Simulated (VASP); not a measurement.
Crystal: BeZn2Se3.

```xyz
6
Lattice="-1.9265 1.9265 8.1732 1.9265 -1.9265 8.1732 1.9265 1.9265 -8.1732" Properties=species:S:1:pos:R:3 pbc="T T T"
Be    0.0000    0.0000    0.0000
Zn    0.0000    0.0000   10.8977
Zn    0.0000    0.0000    5.4488
Se    1.9265    0.0000    6.8110
Se    1.9265    0.0000    1.3622
Se    0.0000    1.9265    4.0866
```

```yaml
Program: VASP 6.6.1
Task: relaxation of cell and atoms
Functional: PBE
Potentials_or_basis: VASP PAW PBE potentials, release 64 (Be, Zn, Se)
Cutoff: 600 eV
k_mesh: 6 × 6 × 6
Occupations: gaussian, width 0.1 eV
Spin: no spin polarisation
```

At the start: pressure 5.5 GPa; volume 20.22 Å³/atom.

Task: Where does the relaxation end?

Result: Over 8 steps the energy falls by 75.9 meV/atom and the volume is 21.39 Å³/atom (+5.8 %); space group I-4m2 (No. 119, to 0.1 Å) before and after.

The path:
| step | energy change (eV) | largest force (eV/Å) | pressure (GPa) | volume (Å³) |
| --- | --- | --- | --- | --- |
| 1 | 0.0000 | 1.8118 | 5.53 | 121.33 |
| 2 | -0.3196 | 0.5981 | -2.00 | 134.00 |
| 3 | -0.3218 | 0.6860 | -1.43 | 132.83 |
| 4 | -0.3959 | 0.3820 | -0.73 | 130.72 |
| 5 | -0.4366 | 0.4050 | 0.51 | 127.71 |
| 6 | -0.4536 | 0.1336 | 0.02 | 128.57 |
| 7 | -0.4550 | 0.0633 | -0.17 | 128.91 |
| 8 | -0.4555 | 0.0130 | 0.14 | 128.34 |

Final structure:
```xyz
6
Lattice="-1.9552 1.9552 8.3934 1.9552 -1.9552 8.3934 1.9552 1.9552 -8.3934" Properties=species:S:1:pos:R:3 pbc="T T T"
Be    0.0000    0.0000    0.0000
Zn    0.0000    0.0000   11.0995
Zn    1.9552    1.9552   -2.7061
Se    1.9552    0.0000    7.1894
Se    1.9552    0.0000    1.2040
Se    0.0000    1.9552    4.1967
```

The PBE cell relaxation behind this (6 atoms in its input) took 75 min (wall time) on one MPI rank of Intel Xeon 8259CL. Command: `mpirun -np 1 vasp_std > vasp.out`. The host was shared, so the time is rough.
